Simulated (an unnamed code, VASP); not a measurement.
One calculation of AlPt, two programs

File POSCAR:

```
AlPt
1.0
    4.9162693466      0.0000000000      0.0000000000
    0.0000000000      4.9162693466      0.0000000000
    0.0000000000      0.0000000000      4.9162693466
Al Pt
4 4
Direct
    0.8440377096      0.8440377096      0.8440377096
    0.6559622904      0.1559622904      0.3440377096
    0.3440377096      0.6559622904      0.1559622904
    0.1559622904      0.3440377096      0.6559622904
    0.1548771014      0.1548771014      0.1548771014
    0.3451228986      0.8451228986      0.6548771014
    0.6548771014      0.3451228986      0.8451228986
    0.8451228986      0.6548771014      0.3451228986
```

File INCAR.step1:

```
SYSTEM = AlPt
PREC = Accurate
ENCUT = 520
ISMEAR = 0
SIGMA = 0.1
LREAL = .False.
LASPH = .True.
NELM = 100
NBANDS = 36
GGA = PE
ALGO = Normal
EDIFF = 1E-4
LWAVE = .True.
LCHARG = .False.
```

INCAR.step2

```
SYSTEM = AlPt
PREC = Accurate
ENCUT = 520
EDIFF = 1E-7
ISMEAR = 0
SIGMA = 0.1
LREAL = .False.
LASPH = .True.
NELM = 100
ALGO = Normal
ISIF = 2
LWAVE = .False.
LCHARG = .False.
METAGGA = R2SCAN
LMIXTAU = .True.
NBANDS = 36
ISTART = 1
```

Contents of KPOINTS:

```
regular mesh
0
Gamma
  8 8 8
  0 0 0
```

Input for the unnamed code:

```yaml
crystal:
  lattice:
    - [4.9162693466, 0.0, 0.0]
    - [0.0, 4.9162693466, 0.0]
    - [0.0, 0.0, 4.9162693466]
  atoms:
    - { symbol: Al, position: [0.8440377096, 0.8440377096, 0.8440377096] }
    - { symbol: Al, position: [0.6559622904, 0.1559622904, 0.3440377096] }
    - { symbol: Al, position: [0.3440377096, 0.6559622904, 0.1559622904] }
    - { symbol: Al, position: [0.1559622904, 0.3440377096, 0.6559622904] }
    - { symbol: Pt, position: [0.1548771014, 0.1548771014, 0.1548771014] }
    - { symbol: Pt, position: [0.3451228986, 0.8451228986, 0.6548771014] }
    - { symbol: Pt, position: [0.6548771014, 0.3451228986, 0.8451228986] }
    - { symbol: Pt, position: [0.8451228986, 0.6548771014, 0.3451228986] }
basis:
  ecutwfc: 500
kpoints:
  mp_grid: { grid: [8, 8, 8] }
  band_path:
    path:
      - [[0.0, 0.0, 0.0], [0.0, 0.5, 0.0], [0.5, 0.5, 0.0], [0.0, 0.0, 0.0], [0.5, 0.5, 0.5], [0.0, 0.5, 0.0]]
      - [[0.5, 0.5, 0.5], [0.5, 0.5, 0.0], [0.5, 0.0, 0.0]]
    npoints: 14
hamiltonian:
  xc: r2scan
scf:
  occupations: { method: gaussian, width: 0.1 }
  n_extra_bands: 20
output:
  forces: true
  stress: true
  eigenvalues: true
  populations: true
  dos: { projected: true, de: 0.02, nscf_kmesh: { grid: [12, 12, 12] } }
  bader: true
  write_density: true
  write_potential: true
  elf: true
  volumetric_format: npy
```

Alike in both runs: task single point; functional r2SCAN; k mesh 8 × 8 × 8; occupations gaussian, width 0.1 eV; no spin polarisation.

|  | VASP | unnamed code |
| --- | --- | --- |
| version | VASP 6.6.1 | unnamed code |
| potentials or method | VASP PAW PBE potentials, release 64 (Al, Pt), cutoff 520 eV | scalar-relativistic, plane waves, PAW |
| valence electrons in the cell | 52 | 84 |

|  | VASP | unnamed code | unnamed code less VASP |
| --- | --- | --- | --- |
| gap on the k mesh at the Fermi level (eV) | none | none | - |
| pressure (GPa) | -4.6 | -4.5 | +0.16 |
| rms of the force components (eV/Å) | 0.007 | 0.006 | -0.0003 |

VASP's potentials were made for PBE, not for r2SCAN. Atom by atom the forces differ by 0.004 eV/Å (rms over components). A gap of «none» marks a metal or a gap that the smearing closes. VASP's potentials hold 52 valence electrons a cell and the unnamed code's 84, so a difference there can come from the potentials and not from the codes.

Neither program's run includes spin-orbit coupling.

Time and hardware:

- unnamed code: 105 s of wall time on 4 threads of an Arm Neoverse V1, started by `dft run input.yaml --threads 4 --pin off --max-ram 10240MiB --backend cpu --events-out ev --progress --plain --runs-dir out`.

Each run was timed once on a shared host, so it is rough. A time includes anything else that the run computed. The unnamed code was a development build.
